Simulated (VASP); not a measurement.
Here is a VASP 6.6.1 calculation.

The input INCAR:

```
PREC = Accurate
ENCUT = 520
EDIFF = 1E-7
ISMEAR = 0
SIGMA = 0.02
LREAL = Auto
LASPH = T
NELM = 100
ALGO = Normal
ISIF = 2
LWAVE = F
LCHARG = F
GGA = PE
NBANDS = 48
```

The input KPOINTS:

```
Automatic mesh
0
Gamma
  2 2 2
```

File POSCAR:

```
Si
1.0
    0.0000000000      5.4300000000      5.4300000000
    5.4300000000      0.0000000000      5.4300000000
    5.4300000000      5.4300000000      0.0000000000
Si
17
Direct
    0.0035947514      0.0027293738     -0.0141229282
    0.1368263352      0.1366913444      0.0896355433
    0.0124790055      0.0123206262      0.4626930018
    0.1246294659      0.1236911602      0.6131394107
    0.0032107735      0.5075008287     -0.0138063536
    0.1087662063      0.6314892265      0.1277632597
   -0.0387757827      0.5183034070      0.5022013812
    0.1238902394      0.6386786372      0.6136906077
    0.5078071823      0.0028274401     -0.0142127072
    0.6324666667      0.1083766114      0.1267362799
    0.5187124309     -0.0386772560      0.5011654696
    0.6384363720      0.1238877532      0.6129999079
    0.4758188766      0.4750273481      0.0734500000
    0.6321218232      0.6315824125      0.1275713628
    0.5183007366      0.5184204420      0.5020029466
    0.6024455801      0.6029551565      0.6920225599
    0.3355904236      0.3368731123      0.4916561694
```

Potentials or basis: VASP PAW PBE potentials, release 64 (Si).

Command:

```sh
$ cat potpaw_PBE.64/Si/POTCAR > POTCAR
$ mpirun -np 1 vasp_std > vasp.out
```

Estimate the band gap on the k mesh.

zero (bands 34 and 35 overlap by 0.07 eV).

Estimate the largest force.

0.053 eV/Å.

Stress tensor (GPa, compression positive):
```
 4.32 -0.57  0.57
-0.57  4.28  0.57
 0.57  0.57  4.29
```

Caveat: the k points lie up to 0.50 Å⁻¹ apart.

Run time: the PBE single point behind this (17 atoms in its input) needed 3.5 min of wall time on one MPI rank of Intel Xeon Platinum 8175M (Skylake/Cascade Lake). The host was shared with other jobs.
